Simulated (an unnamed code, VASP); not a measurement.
## One calculation of HfO2, two programs

```
Hf O
1.0
     3.09594    0.00000    0.00000
    -1.54797    2.78841    0.00000
     0.00000    0.00000   29.68409
Hf O
1 2
Direct
  0.33319 0.66639 0.30319
  0.66674 0.33347 0.34176
  0.66674 0.33347 0.26462
```

Change from the starting cell: uniaxial_y strain +4.0%.

Alike in both runs: task single point; functional PBE; k mesh 12 × 12 × 1; occupations fermi-dirac, width 0.02 eV; no spin polarisation.

|  | VASP | unnamed code |
| --- | --- | --- |
| version | VASP 6.6.1 | unnamed code |
| potentials or method | VASP PAW PBE potentials, release 64 (Hf_pv, O) | plane waves, PAW |
| plane-wave cutoff (eV) | 520 | 420 |
| valence electrons in the cell | 22 | 38 |

The unnamed code gave:

```
gap on the k mesh at the Fermi level (eV) : 1.89
rms of the force components (eV/Å)        : 0.196
```

**Question.** What did VASP give for the same quantities?

**Answer.** gap on the k mesh at the Fermi level (eV): 1.86; rms of the force components (eV/Å): 0.129.

Atom by atom the forces differ by 0.067 eV/Å (rms over components). The functional is the same, so the differences come from potentials, cutoffs and numerics. VASP's potentials hold 22 valence electrons a cell and the unnamed code's 38, so a difference there can come from the potentials and not from the codes.

Spin-orbit coupling is off throughout.

Cost of the runs:

|  | VASP | unnamed code |
| --- | --- | --- |
| wall time | not given | 10 s |
| run on | 1 core | 2 threads |
| processor | Intel Xeon Platinum 8488C (Sapphire Rapids) | AMD EPYC 7R13 (Zen 3) |
| launch command | `mpirun -np 1 vasp_std > vasp.out` | `dft run input.yaml --threads 2 --pin off --max-ram 20275MiB --backend cpu --events-out ev --progress --plain --runs-dir out` |

Each run was timed once on a host shared with other jobs, which can slow it. A run may also have computed things that aren't shown. The unnamed code was a development build. These times show the scale of the cost.
